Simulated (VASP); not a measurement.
Write the native input for VASP 6.6.1 that does the following.

```yaml
Task: single point
Functional: LDA
Potentials_or_basis: VASP PAW LDA potentials, release 64 (Mn_pv, O)
Cutoff: 520 eV
k_mesh: 11 × 11 × 6
Occupations: fermi-dirac, width 0.03 eV
Spin: collinear spin, ferromagnetic start
Starting_moments: "[4.0, 0.0, 0.0] μB"
Hubbard_terms: Mn d U = 3.0 eV
Dipole_correction: no
k_mesh_for_the_DOS: 17 × 17 × 9
Occupations_for_the_DOS: tetrahedron
Further_INCAR_settings: ALGO = Normal; EDIFF = 1e-07; NBANDS = 24
```

Crystal: MnO2.

```
CELL_PARAMETERS angstrom
2.85658 0.00000 0.00000
-1.42829 2.47387 0.00000
0.00000 0.00000 4.60137
ATOMIC_POSITIONS crystal
Mn 0.00000 0.00000 0.50000
O 0.66667 0.33333 0.29371
O 0.33333 0.66667 0.70629
```

The input as run:

POSCAR

```
MnO2
1.0
    2.8565781804      0.0000000000      0.0000000000
   -1.4282890902      2.4738692722      0.0000000000
    0.0000000000      0.0000000000      4.6013740589
Mn O
1 2
Direct
    0.0000000000      0.0000000000      0.5000000000
    0.6666666667      0.3333333333      0.2937074300
    0.3333333333      0.6666666667      0.7062925700
```

INCAR.step1

```
SYSTEM = MnO2
PREC = Accurate
ENCUT = 520
EDIFF = 1E-7
ISMEAR = -1
SIGMA = 0.03
LREAL = .FALSE.
LASPH = .TRUE.
NELM = 150
ALGO = Normal
ISIF = 2
LWAVE = .FALSE.
LCHARG = .TRUE.
ISPIN = 2
MAGMOM = 4 0 0
LMAXMIX = 4
LDAU = .TRUE.
LDAUTYPE = 2
LDAUL = 2 -1
LDAUU = 3 0
LDAUJ = 0 0
LDAUPRINT = 1
GGA = CA
NBANDS = 24
```

KPOINTS.step1

```
Automatic mesh
0
G
  11 11 6
  0 0 0
```

INCAR.step2

```
SYSTEM = MnO2
PREC = Accurate
ENCUT = 520
EDIFF = 1E-7
ISMEAR = -5
SIGMA = 0.03
LREAL = .FALSE.
LASPH = .TRUE.
NELM = 150
ALGO = Normal
ISIF = 2
LWAVE = .FALSE.
LCHARG = .FALSE.
ISPIN = 2
MAGMOM = 4 0 0
LORBIT = 10
LMAXMIX = 4
LDAU = .TRUE.
LDAUTYPE = 2
LDAUL = 2 -1
LDAUU = 3 0
LDAUJ = 0 0
LDAUPRINT = 1
GGA = CA
NBANDS = 24
NEDOS = 1001
ICHARG = 11
```

KPOINTS.step2

```
Automatic mesh
0
G
  17 17 9
  0 0 0
```

Potentials or basis: VASP PAW LDA potentials, release 64 (Mn_pv, O).

Command:

```bash
$ cat potpaw_LDA.64/Mn_pv/POTCAR potpaw_LDA.64/O/POTCAR > POTCAR
$ cp INCAR.step1 INCAR
$ cp KPOINTS.step1 KPOINTS
$ mpirun -np 1 vasp_std > vasp.out
$ cp INCAR.step2 INCAR
$ cp KPOINTS.step2 KPOINTS
$ mpirun -np 1 vasp_std > vasp.out
```

Results of the run:

The net moment is 3.00 μB per cell and the site moments are Mn +3.02; O -0.04 μB. The valence electrons inside the program's atomic spheres are Mn 11.76; O 4.97.

Caveat: a cell with one magnetic atom can't hold antiferromagnetic order, which such compounds often take.

It took 9.1 min on 1 thread of Oxide Virtual Turin-like Processor, on a shared host, peak memory 0.35 GiB.
